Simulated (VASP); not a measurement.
# Te2Mo (P6_3/mmc) in VASP: vibrations by perturbation theory with LDA

Aim: the vibrations by perturbation theory of Te2Mo with LDA.

Program: VASP 6.6.1. These are calculated values, not measurements. Logs are shortened: lines on timing, memory, paths and dates and some standing lists are left out, and cuts for length are marked.

## (1) The cell of the first run

The structure is hexagonal, space group P6_3/mmc (No. 194). Conventional cell: a = 3.490 Å, b = 3.490 Å, c = 13.844 Å, α = 90.00°, β = 90.00°, γ = 120.00°. Te (site symmetry 3m) has 3 Mo at 2.70 Å and 7 Te at 3.49 to 3.58 Å within 3.6 Å. Mo (site symmetry -6m2) has 6 Te at 2.70 Å and 6 Mo at 3.49 Å within 3.6 Å.

## (2) Vibrations by perturbation theory, LDA (24.34 Å³/atom)

The input, INCAR:

```
SYSTEM = Te2Mo
PREC = Accurate ; ENCUT = 520
EDIFF = 1E-8 ; ISMEAR = 0
SIGMA = 0.01 ; LREAL = .FALSE.
LASPH = .TRUE. ; NELM = 100
ALGO = Normal ; ISIF = 2
LWAVE = .FALSE. ; LCHARG = .FALSE.
GGA = CA ; NBANDS = 35
IBRION = 8 ; NSW = 1
```

The input, KPOINTS:

```
Automatic mesh
0
G
  6 6 2
  0 0 0
```

The input, POSCAR:

```
Te2Mo
1.0
    3.4902824786      0.0000000000      0.0000000000
   -1.7451412393      3.0226732929      0.0000000000
    0.0000000000      0.0000000000     13.8439864001
Te Mo
4 2
Direct
    0.3333333333      0.6666666667      0.6206388682
    0.6666666667      0.3333333333      0.1206388682
    0.3333333333      0.6666666667      0.8793611318
    0.6666666667      0.3333333333      0.3793611318
    0.3333333333      0.6666666667      0.2500000000
    0.6666666667      0.3333333333      0.7500000000
```

Potentials or basis: VASP PAW LDA potentials, release 64 (Te, Mo_sv).

Run with:

```bash
$ cat potpaw_LDA.64/Te/POTCAR potpaw_LDA.64/Mo_sv/POTCAR > POTCAR
$ mpirun -np 1 vasp_std > vasp.out
```

OUTCAR:

```text
SYSTEM = Te2Mo
   PREC = Accurate
   ENCUT = 520
   EDIFF = 1E-8
   ISMEAR = 0
   LREAL = .FALSE.
   LASPH = .TRUE.
   NELM = 100
   ISIF = 2
   GGA = CA
   IBRION = 8
   NSW = 1

 ion  position               nearest neighbor table
   1  0.333  0.667  0.621-   6 2.70   6 2.70   6 2.70   3 3.58
   2  0.667  0.333  0.121-   5 2.70   5 2.70   5 2.70   4 3.58
   3  0.333  0.667  0.879-   6 2.70   6 2.70   6 2.70   1 3.58
   4  0.667  0.333  0.379-   5 2.70   5 2.70   5 2.70   2 3.58
   5  0.333  0.667  0.250-   2 2.70   4 2.70   2 2.70   4 2.70   2 2.70   4 2.70
   6  0.667  0.333  0.750-   1 2.70   3 2.70   1 2.70   3 2.70   1 2.70   3 2.70

  LATTYP: Found a hexagonal cell.
 ALAT       =     3.4902824786
 C/A-ratio  =     3.9664372397

  Lattice vectors:

 A1 = (   3.4902824786,   0.0000000000,   0.0000000000)
 A2 = (  -1.7451412393,   3.0226732929,   0.0000000000)
 A3 = (   0.0000000000,   0.0000000000,  13.8439864001)

Analysis of symmetry for initial positions (statically):
=====================================================================
 Subroutine PRICEL returns:
 Original cell was already a primitive cell.

 Routine SETGRP: Setting up the symmetry group for a
 hexagonal supercell.

 Subroutine GETGRP returns: Found 24 space group operations
 (whereof 12 operations were pure point group operations)
 out of a pool of 24 trial point group operations.

The static configuration has the point symmetry D_3d.
 The point group associated with its full space group is D_6h.

Analysis of symmetry for dynamics (positions and initial velocities):
=====================================================================
 Subroutine PRICEL returns:
 Original cell was already a primitive cell.

 Routine SETGRP: Setting up the symmetry group for a
 hexagonal supercell.

 Subroutine GETGRP returns: Found 24 space group operations
 (whereof 12 operations were pure point group operations)
 out of a pool of 24 trial point group operations.

The dynamic configuration has the point symmetry D_3d.
 The point group associated with its full space group is D_6h.

 Subroutine INISYM returns: Found 24 space group operations
 (whereof 12 operations are pure point group operations),
 and found     1 'primitive' translations

----------------------------------------------------------------------------------------

                                     Primitive cell

  volume of cell :     146.0538
[... 691 lines left out ...]
     3.490282479  0.000000000  0.000000000     0.286509761  0.165416488  0.000000000
    -1.745141239  3.022673293  0.000000000     0.000000000  0.330832976  0.000000000
     0.000000000  0.000000000 13.843986400     0.000000000  0.000000000  0.072233529

 POSITION                                       TOTAL-FORCE (eV/Angst)
 -----------------------------------------------------------------------------------
     -0.00000      2.01512      8.59212        -0.000000      0.000000     -0.057161
      1.74514      1.00756      1.67012        -0.000000      0.000000     -0.057161
     -0.00000      2.01512     12.17386        -0.000000     -0.000000      0.057161
      1.74514      1.00756      5.25187        -0.000000     -0.000000      0.057161
     -0.00000      2.01512      3.46100         0.000000     -0.000000     -0.000000
      1.74514      1.00756     10.38299         0.000000      0.000000     -0.000000
 -----------------------------------------------------------------------------------
    total drift:                               -0.000000      0.000000     -0.000000

  FREE ENERGIE OF THE ION-ELECTRON SYSTEM (eV)
  ---------------------------------------------------
  free  energy   TOTEN  =       -41.2591386454 eV

  energy  without entropy=      -41.2591386454  energy(sigma->0) =      -41.25913865

[... ionic steps 2 to 15 ...]

--------------------------------------- Ionic step       16  -------------------------------------------

------------------------ aborting loop because EDIFF is reached ----------------------------------------

[... ionic steps 17 to 17 ...]

--------------------------------------- Ionic step       18  -------------------------------------------

 Free energy of the ion-electron system (eV)
  ---------------------------------------------------
  ---------------------------------------------------
  free energy    TOTEN  =        -0.82416036 eV

  energy without entropy =       -0.82416036

------------------------ aborting loop because EDIFF is reached ----------------------------------------

 INTERNAL STRAIN TENSOR  FOR ION    5  DIRECTION 3   (eV/Angst):
 -----------------------------------------------------------------------------
    -0.03605  0.00000  0.00000
     0.00000 -0.03605 -0.00000
     0.00000  0.00000  0.07202

 INTERNAL STRAIN TENSOR FOR ION    6 for displacements in x,y,z  (eV/Angst):
          X           Y           Z          XY          YZ          ZX
  --------------------------------------------------------------------------------
  x     0.00000     0.00000     0.00000     6.73602     0.00000     0.00000
  y     6.73602    -6.73602     0.00000     0.00000     0.00000     0.00000
  z    -0.00000    -0.00000     0.00000     0.00000     0.00000    -0.00000

 SECOND DERIVATIVES (NOT SYMMETRIZED)
 ------------------------------------
               1X          1Y          1Z          2X          2Y          2Z          3X          3Y          3Z          4X          4Y          4Z          5X          5Y          5Z          6X          6Y          6Z
  1X    -7.067704    0.000000    0.000000   -0.025171    0.000000    0.000000   -0.315602    0.000000    0.000000    0.099572    0.000000    0.000000    0.059659    0.000000    0.000000    7.249246    0.000000    0.000000
  1Y     0.000000   -7.067704    0.000000    0.000000   -0.025171    0.000000    0.000000   -0.315602    0.000000    0.000000    0.099572    0.000000    0.000000    0.059659    0.000000    0.000000    7.249246    0.000000
  1Z     0.000000    0.000000  -12.945827   -0.000000   -0.000000    0.110046    0.000000   -0.000000    1.699855    0.000000    0.000000    0.345834    0.000000    0.000000   -0.131982    0.000000    0.000000   10.922074
  2X    -0.025171   -0.000000    0.000000   -7.067704    0.000000    0.000000    0.099572    0.000000   -0.000000   -0.315602    0.000000    0.000000    7.249246    0.000000    0.000000    0.059659    0.000000    0.000000
  2Y     0.000000   -0.025171    0.000000    0.000000   -7.067704    0.000000    0.000000    0.099572   -0.000000    0.000000   -0.315602   -0.000000    0.000000    7.249246    0.000000    0.000000    0.059659    0.000000
  2Z     0.000000    0.000000    0.110046    0.000000    0.000000  -12.945827    0.000000    0.000000    0.345834    0.000000    0.000000    1.699855    0.000000    0.000000   10.922074    0.000000    0.000000   -0.131982
  3X    -0.315602    0.000000    0.000000    0.099572    0.000000   -0.000000   -7.067704    0.000000    0.000000   -0.025171   -0.000000    0.000000    0.059659    0.000000    0.000000    7.249246    0.000000    0.000000
  3Y     0.000000   -0.315602   -0.000000    0.000000    0.099572   -0.000000    0.000000   -7.067704    0.000000    0.000000   -0.025171    0.000000    0.000000    0.059659    0.000000    0.000000    7.249246    0.000000
  3Z     0.000000    0.000000    1.699855    0.000000    0.000000    0.345834    0.000000    0.000000  -12.945827    0.000000    0.000000    0.110046    0.000000    0.000000   -0.131982    0.000000    0.000000   10.922074
  4X     0.099572    0.000000    0.000000   -0.315602    0.000000    0.000000   -0.025171    0.000000    0.000000   -7.067704    0.000000    0.000000    7.249246    0.000000    0.000000    0.059659    0.000000    0.000000
  4Y     0.000000    0.099572    0.000000    0.000000   -0.315602    0.000000    0.000000   -0.025171    0.000000    0.000000   -7.067704    0.000000    0.000000    7.249246    0.000000    0.000000    0.059659    0.000000
  4Z     0.000000    0.000000    0.345834    0.000000   -0.000000    1.699855   -0.000000   -0.000000    0.110046    0.000000    0.000000  -12.945827    0.000000    0.000000   10.922074    0.000000    0.000000   -0.131982
  5X     0.055230    0.000000    0.000000    7.248300   -0.000000    0.000000    0.055230    0.000000    0.000000    7.248300   -0.000000    0.000000  -14.684248   -0.000000    0.000000    0.077188    0.000000    0.000000
  5Y     0.000000    0.055230    0.000000    0.000000    7.248300    0.000000    0.000000    0.055230   -0.000000    0.000000    7.248300    0.000000   -0.000000  -14.684248    0.000000    0.000000    0.077188    0.000000
  5Z     0.000000    0.000000   -0.213619   -0.000000   -0.000000   10.995143    0.000000    0.000000   -0.213619   -0.000000   -0.000000   10.995143    0.000000   -0.000000  -22.082695    0.000000    0.000000    0.519649
  6X     7.248300   -0.000000    0.000000    0.055230    0.000000    0.000000    7.248300   -0.000000    0.000000    0.055230    0.000000    0.000000    0.077188    0.000000    0.000000  -14.684248   -0.000000    0.000000
  6Y     0.000000    7.248300    0.000000    0.000000    0.055230   -0.000000    0.000000    7.248300    0.000000    0.000000    0.055230    0.000000    0.000000    0.077188    0.000000   -0.000000  -14.684248    0.000000
  6Z    -0.000000   -0.000000   10.995143    0.000000    0.000000   -0.213619   -0.000000   -0.000000   10.995143    0.000000    0.000000   -0.213619    0.000000    0.000000    0.519649    0.000000   -0.000000  -22.082695

 Eigenvectors and eigenvalues of the dynamical matrix
 ----------------------------------------------------

   1 f  =    8.885991 THz    55.832328 2PiTHz  296.404755 cm-1    36.749489 meV
             X         Y         Z           dx          dy          dz
     -0.000000  2.015116  8.592116     0.000000    0.000000   -0.261909
      1.745141  1.007558  1.670123     0.000000    0.000000    0.261909
     -0.000000  2.015116 12.173864     0.000000    0.000000   -0.261909
      1.745141  1.007558  5.251870     0.000000    0.000000    0.261909
     -0.000000  2.015116  3.460997     0.000000    0.000000   -0.602335
      1.745141  1.007558 10.382990    -0.000000   -0.000000    0.602335
[... 145 lines left out ...]
  18 f/i=    0.001539 THz     0.009671 2PiTHz    0.051344 cm-1     0.006366 meV
             X         Y         Z           dx          dy          dz
     -0.000000  2.015116  8.592116    -0.000000   -0.000000    0.426209
      1.745141  1.007558  1.670123    -0.000000   -0.000000    0.426209
     -0.000000  2.015116 12.173864    -0.000000   -0.000000    0.426209
      1.745141  1.007558  5.251870    -0.000000   -0.000000    0.426209
     -0.000000  2.015116  3.460997    -0.000000   -0.000000    0.369718
      1.745141  1.007558 10.382990    -0.000000   -0.000000    0.369718

--------------------------------------------------------------------------------------------------------

 ELASTIC MODULI CONTR FROM IONIC RELAXATION (kBar)
 Direction    XX          YY          ZZ          XY          YZ          ZX
 --------------------------------------------------------------------------------
 XX        -326.0248   -182.1645   -670.0094      0.0000     -0.0000      0.0000
 YY        -182.1645   -326.0248   -670.0094      0.0000      0.0000     -0.0000
 ZZ        -670.0094   -670.0094  -1766.7140      0.0000      0.0000     -0.0000
 XY           0.0000      0.0000      0.0000    -71.9302     -0.0000     -0.0000
 YZ          -0.0000      0.0000      0.0000     -0.0000   -869.9285      0.0000
 ZX           0.0000     -0.0000     -0.0000     -0.0000      0.0000   -610.3803
 --------------------------------------------------------------------------------
```

Run time: 25 min. Hardware: 1 thread of Intel Xeon (Emerald Rapids), shared host; peak memory 0.58 GiB.

What came out:

* Highest phonon frequency at Γ, LO-TO splitting left out: 296 cm⁻¹

Phonon frequencies in cm⁻¹ (negative: imaginary):
```
              q point                                                     frequencies
(0.000, 0.000, 0.000)  0 0 0 27 27 34 119 119 121 121 175 178 239 239 239 239 290 296
```

Caveat: spin-orbit coupling is left out, which moves the levels of the heavy elements.
